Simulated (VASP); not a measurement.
A run of VASP 6.6.1:

Contents of INCAR:

```
SYSTEM = InP
ALGO = Normal ; DIPOL = 0.5 0.5 0.380
EDIFF = 1E-6 ; ENCUT = 400
GGA = PE ; GGA_COMPAT = .False.
IDIPOL = 3 ; ISIF = 2
ISMEAR = 0 ; IVDW = 12
LASPH = .True. ; LCHARG = .False.
LDIPOL = .True. ; LREAL = .False.
LWAVE = .False. ; NBANDS = 26
NELM = 120 ; NELMDL = -8
PREC = Accurate ; SIGMA = 0.05
```

KPOINTS

```
k-points
0
Gamma
  9 9 1
  0 0 0
```

Contents of POSCAR:

```
InP
1.0
    4.2024829624      0.0000000000      0.0000000000
   -2.1012414812      3.6394570044      0.0000000000
    0.0000000000      0.0000000000     18.5080511422
In P
2 2
Direct
    0.3333333333      0.6666666667      0.2703702044
    0.0000000000      1.0000000000      0.5169669712
    0.6666666667      0.3333333333      0.2431374306
    0.3333333333      0.6666666667      0.4897341974
```

Potentials or basis: VASP PAW PBE potentials, release 64 (In_d, P).

Run with:

```bash
$ cat potpaw_PBE.64/In_d/POTCAR potpaw_PBE.64/P/POTCAR > POTCAR
$ mpirun -np 1 vasp_std > vasp.out
```

Hardware: 1 thread of Intel Xeon 6975P-C, with other jobs on the host.

**Question.** How long does it take, and how much memory?

**Answer.** Wall time 2.3 min on 1 thread of Intel Xeon 6975P-C (shared host), peak memory 0.32 GiB. Counts: scf iterations 25, k points 12.
